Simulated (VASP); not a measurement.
# MgSi2N2 (I4/mmm) in VASP: relaxation of cell and atoms with PBE

Aim: the relaxation of cell and atoms of MgSi2N2 with PBE.

All numbers are computed with VASP 6.6.1; they aren't measurements. Logs are shortened: lines on timing, memory, paths and dates and some standing lists are left out, and cuts for length are marked.

### Step 1. The cell of the first run

The structure is tetragonal, space group I4/mmm (No. 139). The conventional cell has a = 3.918 Å, b = 3.918 Å, c = 8.978 Å, α = 90.00°, β = 90.00°, γ = 90.00°. Within 4.0 Å of Mg (site symmetry 4/mmm) lie 8 N at 2.98 Å and 10 Si at 2.99 to 3.37 Å and 4 Mg at 3.92 Å. Within 3.0 Å of Si (site symmetry 4mm) lie 1 Si at 2.24 Å and 4 N at 2.26 Å and 4 Mg at 2.99 Å. N (site symmetry -4m2) has 4 Si at 2.26 Å and 4 N at 2.77 Å and 4 Mg at 2.98 Å within 3.0 Å.

The cell was generated, and may not be a known phase.

### Step 2. Relaxation of cell and atoms, PBE

Input file INCAR:

```
SYSTEM = MgSi2N2
PREC = Accurate
ENCUT = 1330
EDIFF = 1E-7
ISMEAR = 0
SIGMA = 0.1
LREAL = .False.
LASPH = .True.
NELM = 120
ALGO = Normal
ISIF = 3
LWAVE = .False.
LCHARG = .False.
GGA = PE
IBRION = 2
NSW = 90
EDIFFG = -0.04
GGA_COMPAT = .False.
NELMIN = 4
```

Input file KPOINTS:

```
regular mesh
0
Gamma
  6 6 6
  0 0 0
```

Input file POSCAR:

```
MgSi2N2
1.0
   -1.9590733600      1.9590733600      4.4890509400
    1.9590733600     -1.9590733600      4.4890509400
    1.9590733600      1.9590733600     -4.4890509400
Mg Si N
1 2 2
Direct
    0.0000000000      0.0000000000      0.0000000000
    0.3750000000      0.3750000000      0.0000000000
    0.6250000000      0.6250000000      0.0000000000
    0.7500000000      0.2500000000      0.5000000000
    0.2500000000      0.7500000000      0.5000000000
```

Potentials or basis: VASP PAW PBE potentials, release 64 (Mg_sv, Si, N_h).

Started as:

```
> cat potpaw_PBE.64/Mg_sv/POTCAR potpaw_PBE.64/Si/POTCAR potpaw_PBE.64/N_h/POTCAR > POTCAR
> mpirun -np 1 vasp_std > vasp.out
```

OUTCAR:

```text
SYSTEM = MgSi2N2
   PREC = Accurate
   ENCUT = 1330
   EDIFF = 1E-7
   ISMEAR = 0
   LREAL = .False.
   LASPH = .True.
   NELM = 120
   ISIF = 3
   GGA = PE
   IBRION = 2
   NSW = 90
   EDIFFG = -0.04
   NELMIN = 4

 ion  position               nearest neighbor table
   1  0.000  0.000  0.000-
   2  0.375  0.375  0.000-   3 2.24   5 2.26   4 2.26   4 2.26   5 2.26
   3  0.625  0.625  0.000-   2 2.24   4 2.26   5 2.26   4 2.26   5 2.26
   4  0.750  0.250  0.500-   2 2.26   3 2.26   2 2.26   3 2.26
   5  0.250  0.750  0.500-   2 2.26   3 2.26   2 2.26   3 2.26

  LATTYP: Found a body centered tetragonal cell.
 ALAT       =     3.9181467200
 C/A-ratio  =     2.2914154373

  Lattice vectors:

 A1 = (  -1.9590733600,   1.9590733600,   4.4890509400)
 A2 = (   1.9590733600,  -1.9590733600,   4.4890509400)
 A3 = (   1.9590733600,   1.9590733600,  -4.4890509400)

Analysis of symmetry for initial positions (statically):
=====================================================================
 Subroutine PRICEL returns:
 Original cell was already a primitive cell.

 Routine SETGRP: Setting up the symmetry group for a
 body centered tetragonal supercell.

 Subroutine GETGRP returns: Found 16 space group operations
 (whereof 16 operations were pure point group operations)
 out of a pool of 16 trial point group operations.

The static configuration has the point symmetry D_4h.

Analysis of symmetry for dynamics (positions and initial velocities):
=====================================================================
 Subroutine PRICEL returns:
 Original cell was already a primitive cell.

 Routine SETGRP: Setting up the symmetry group for a
 body centered tetragonal supercell.

 Subroutine GETGRP returns: Found 16 space group operations
 (whereof 16 operations were pure point group operations)
 out of a pool of 16 trial point group operations.

The dynamic configuration has the point symmetry D_4h.

 Subroutine INISYM returns: Found 16 space group operations
 (whereof 16 operations are pure point group operations),
 and found     1 'primitive' translations

----------------------------------------------------------------------------------------

                                     Primitive cell

  volume of cell :      68.9153

  direct lattice vectors                    reciprocal lattice vectors
    -1.959073360  1.959073360  4.489050940     0.000000000  0.255222704  0.111382118
     1.959073360 -1.959073360  4.489050940     0.255222704  0.000000000  0.111382118
     1.959073360  1.959073360 -4.489050940     0.255222704  0.255222704  0.000000000

  length of vectors
     5.275179163  5.275179163  5.275179163     0.278468319  0.278468319  0.360939409

  position of ions in fractional coordinates (direct lattice)
     0.000000000  0.000000000  0.000000000
     0.375000000  0.375000000  0.000000000
     0.625000000  0.625000000  0.000000000
     0.750000000  0.250000000  0.500000000
     0.250000000  0.750000000  0.500000000

  ion indices of the primitive-cell ions
   primitive index   ion index
                 1           1
                 2           2
                 3           3
                 4           4
                 5           5

----------------------------------------------------------------------------------------

 KPOINTS: regular mesh

Automatic generation of k-mesh.
 Grid dimensions read from file:
 generate k-points for:    6    6    6

 Generating k-lattice:

  Cartesian coordinates                     Fractional coordinates (reciprocal lattice)
     0.000000000  0.042537117  0.018563686     0.166666667 -0.000000000  0.000000000
     0.042537117  0.000000000  0.018563686    -0.000000000  0.166666667  0.000000000
     0.042537117  0.042537117  0.000000000     0.000000000  0.000000000  0.166666667

  Length of vectors
     0.046411387  0.046411387  0.060156568

  Shift w.r.t. Gamma in fractional coordinates (k-lattice)
     0.000000000  0.000000000  0.000000000

 Subroutine IBZKPT returns following result:
 ===========================================

 Found     30 irreducible k-points:

 Following reciprocal coordinates:
            Coordinates               Weight
  0.000000  0.000000  0.000000      1.000000
  0.166667  0.000000  0.000000      8.000000
  0.333333 -0.000000  0.000000      8.000000
  0.500000 -0.000000  0.000000      4.000000
  0.166667  0.166667 -0.000000      8.000000
  0.333333  0.166667  0.000000     16.000000
[... 16 lines left out ...]
 -0.333333 -0.333333  0.166667      8.000000
 -0.166667 -0.333333  0.166667      8.000000
 [... further k-points ...]
   k-points           NKPTS =     30   k-points in BZ     NKDIM =     30   number of bands    NBANDS=     18
   number of dos      NEDOS =    301   number of ions     NIONS =      5
   total plane-waves  NPLWV = 262144
   dimension x,y,z NGX =    64 NGY =   64 NGZ =   64
   dimension x,y,z NGXF=   128 NGYF=  128 NGZF=  128
   ions per type =               1   2   2
   NGX,Y,Z   is equivalent  to a cutoff of  20.17, 20.17, 20.17 a.u.
   NGXF,Y,Z  is equivalent  to a cutoff of  40.34, 40.34, 40.34 a.u.
 SYSTEM =  MgSi2N2
   PREC   = accura    normal or accurate (medium, high low for compatibility)
   ISTART =      0    job   : 0-new  1-cont  2-samecut
   ICHARG =      2    charge: 1-file 2-atom 10-const
   ISPIN  =      1    spin polarized calculation?
   LNONCOLLINEAR =      F non collinear calculations
   LSORBIT =      F    spin-orbit coupling
   LASPH  =      T    aspherical Exc in radial PAW
   ENCUT  = 1330.0 eV  97.75 Ry    9.89 a.u.  15.69 15.69 15.69*2*pi/ulx,y,z
   NELM   =    120;   NELMIN=  4; NELMDL= -5     # of ELM steps
   EDIFF  = 0.1E-06   stopping-criterion for ELM
   LREAL  =      F    real-space projection
   EDIFFG = -.4E-01   stopping-criterion for IOM
   NSW    =     90    number of steps for IOM
   IBRION =      2    ionic relax: 0-MD 1-quasi-New 2-CG
   NFREE  =      1    steps in history (QN), initial steepest desc. (CG)
   ISIF   =      3    stress and relaxation
   ISYM   =      2    0-nonsym 1-usesym 2-fastsym
   POTIM  = 0.5000    time-step for ionic-motion
   TEBEG  =    0.0;   TEEND  =   0.0 temperature during run
   PSTRESS=    0.0 pullay stress
   NELECT =      28.0000    total number of electrons
   NUPDOWN=      -1.0000    fix difference up-down
   EMIN   =  10.00;   EMAX   =-10.00  energy-range for DOS
   EFERMI =   0.00;   METHOD = LEGACY
   ISMEAR =     0;   SIGMA  =   0.10  broadening in eV -4-tet -1-fermi 0-gaus
   EFERMI_NEDOS =   21; number of points for ismear=-14 and -15
   IALGO  =     38    algorithm
   IMIX   =      4    mixing-type and parameters
     AMIX     =   0.40;   BMIX     =  1.00
     AMIX_MAG =   1.60;   BMIX_MAG =  1.00
  volume/ion in A,a.u.               =      13.78        93.01
  Fermi-wavevector in a.u.,A,eV,Ry     =   1.212520  2.291330 20.003346  1.470204
  Thomas-Fermi vector in A             =   2.348001
   LORBIT       =      0    0 simple, 1 ext, 2 COOP (PROOUT), +10 PAW based schemes
   GGA     = PE    functional components
   LHFCALC =     F    Hartree Fock is set to
   AEXX    =    0.0000 exact exchange contribution
   IVDW    =     0    specifies the selected vdW correction
   LEPSILON=     F    determine dielectric tensor
   LRPA    =     F    only Hartree local field effects (RPA)
 conjugate gradient relaxation of ions
 non-spin polarized calculation
 Gauss-broadening in eV      SIGMA  =   0.10
  energy-cutoff  :     1330.00
  volume of cell :       68.92
 maximum number of plane-waves:      7636
   NGX = 31   NGY = 31   NGZ = 31

--------------------------------------- Ionic step        1  -------------------------------------------

 number of electron      27.9999999 magnetization

 Free energy of the ion-electron system (eV)
  ---------------------------------------------------
  ext. energy  EPLUGINS =         0.00000000
  ---------------------------------------------------
  free energy    TOTEN  =       -25.45711804 eV

  energy without entropy =      -25.44860949  energy(sigma->0) =      -25.45286376

------------------------ aborting loop because EDIFF is reached ----------------------------------------

  FORCE on cell =-STRESS in cart. coord.  units (eV):
  Direction    XX          YY          ZZ          XY          YZ          ZX
  --------------------------------------------------------------------------------------
  -------------------------------------------------------------------------------------
  Total       -8.0034618     -8.0034618     -9.3923010      0.0000000      0.0000000      0.0000000
  in kB     -186.0683617   -186.0683617   -218.3567702      0.0000000      0.0000000      0.0000000
  external PRESSURE =    -196.8311646 kB  Pullay stress =       0.0000000 kB
[... 63 lines left out ...]
  energy  without entropy=      -28.1929000318  energy(sigma->0) =      -28.19738686

--------------------------------------- Ionic step        3  -------------------------------------------

 number of electron      28.0000001 magnetization

 E-fermi :  10.0014     XC(G=0): -11.5632

 val. band max:        9.9668092435   @ k =   0.1667   0.1667  -0.0000
 cond. band min:      10.0157368313   @ k =   0.3333   0.3333   0.0000
 fundamental gap:      0.0489275878
 Fermi energy:        10.0013665772

 k-point     1 :       0.0000    0.0000    0.0000
  band No.  band energies     occupation
      1     -66.7560      2.00000
      2     -33.5477      2.00000
      3     -33.5042      2.00000
      4     -33.5042      2.00000
      5      -9.6509      2.00000
      6      -4.3928      2.00000
[... 10 lines left out ...]
     17      12.6188      0.00000
     18      13.2888      0.00000
[... 714 lines left out ...]
  energy  without entropy=      -28.3062480463  energy(sigma->0) =      -28.30966419

--------------------------------------- Ionic step        9  -------------------------------------------

 number of electron      28.0000000 magnetization

 Free energy of the ion-electron system (eV)
  ---------------------------------------------------
  ext. energy  EPLUGINS =         0.00000000
  ---------------------------------------------------
  free energy    TOTEN  =       -28.31651322 eV

  energy without entropy =      -28.30974864  energy(sigma->0) =      -28.31313093

 E-fermi :   9.3753     XC(G=0): -11.3100

 val. band max:        9.3452658163   @ k =   0.1667   0.0000   0.0000
 cond. band min:       9.5248679761   @ k =   0.5000   0.3333   0.0000
 fundamental gap:      0.1796021598
 Fermi energy:         9.3753165125

 k-point     1 :       0.0000    0.0000    0.0000
  band No.  band energies     occupation
      1     -67.3241      2.00000
      2     -34.1116      2.00000
      3     -34.0739      2.00000
      4     -34.0739      2.00000
      5     -10.1135      2.00000
      6      -5.1730      2.00000
[... 10 lines left out ...]
     17      11.5240      0.00000
     18      12.4221      0.00000
[... 515 lines left out ...]
  FREE ENERGIE OF THE ION-ELECTRON SYSTEM (eV)
  ---------------------------------------------------
  free  energy   TOTEN  =       -28.3165132226 eV

  energy  without entropy=      -28.3097486426  energy(sigma->0) =      -28.31313093

 reached required accuracy - stopping structural energy minimisation
```

It took 13 min on 1 thread of AMD EPYC 9R45 (Zen 5), shared host; peak memory 0.71 GiB.

Results:

* Free energy: -28.3165 eV
* Relaxed volume: 11.08 Å³/atom
* Relaxed cell: a = 4.889 Å, b = 4.889 Å, c = 4.889 Å, α = 136.11°, β = 136.11°, γ = 63.81°
* Space group after relaxing (to 0.1 Å): I4/mmm (No. 139)
* Energy gained by relaxing: 571.9 meV/atom
* Ionic steps: 9
* Pressure after relaxing: 0.3 GPa
* Largest force after relaxing: 0.038 eV/Å
* Band gap on the k mesh: zero (bands 14 and 15 overlap by 0.86 eV)

Forces on the atoms (eV/Å):
```
Mg   0.000  0.000  0.000
Si   0.000  0.000 -0.038
Si   0.000  0.000  0.038
N    0.000  0.000  0.000
N    0.000  0.000  0.000
```

Stress tensor (GPa, compression positive):
```
0.31 0.00 0.00
0.00 0.31 0.00
0.00 0.00 0.43
```

The path:
```csv
step,energy change (eV),largest force (eV/Å),pressure (GPa),volume (Å³)
1,0.0000,5.0043,-19.68,68.92
2,-2.7448,1.0959,2.54,53.36
3,-2.7520,0.8501,5.55,52.60
4,-2.8465,0.0390,-0.05,54.81
5,-2.8480,0.0463,0.37,54.59
6,-2.8481,0.0684,0.47,54.54
7,-2.8534,0.1085,0.11,54.86
8,-2.8560,0.2028,-0.30,55.34
9,-2.8594,0.0376,0.35,55.42
```

Final structure:
```xyz
5
Lattice="-1.8270 1.8270 4.1502 1.8270 -1.8270 4.1502 1.8270 1.8270 -4.1502" Properties=species:S:1:pos:R:3 pbc="T T T"
Mg    0.0000    0.0000    0.0000
Si    0.0000    0.0000    2.8005
Si    0.0000    0.0000    5.4999
N     0.0000    1.8270    2.0751
N     1.8270    0.0000    2.0751
```

Caveat: the volume moved by over 15 % at a fixed basis, so the end points are rough.

The gap in the log of VASP goes by the Fermi energy; the results here count the filled bands.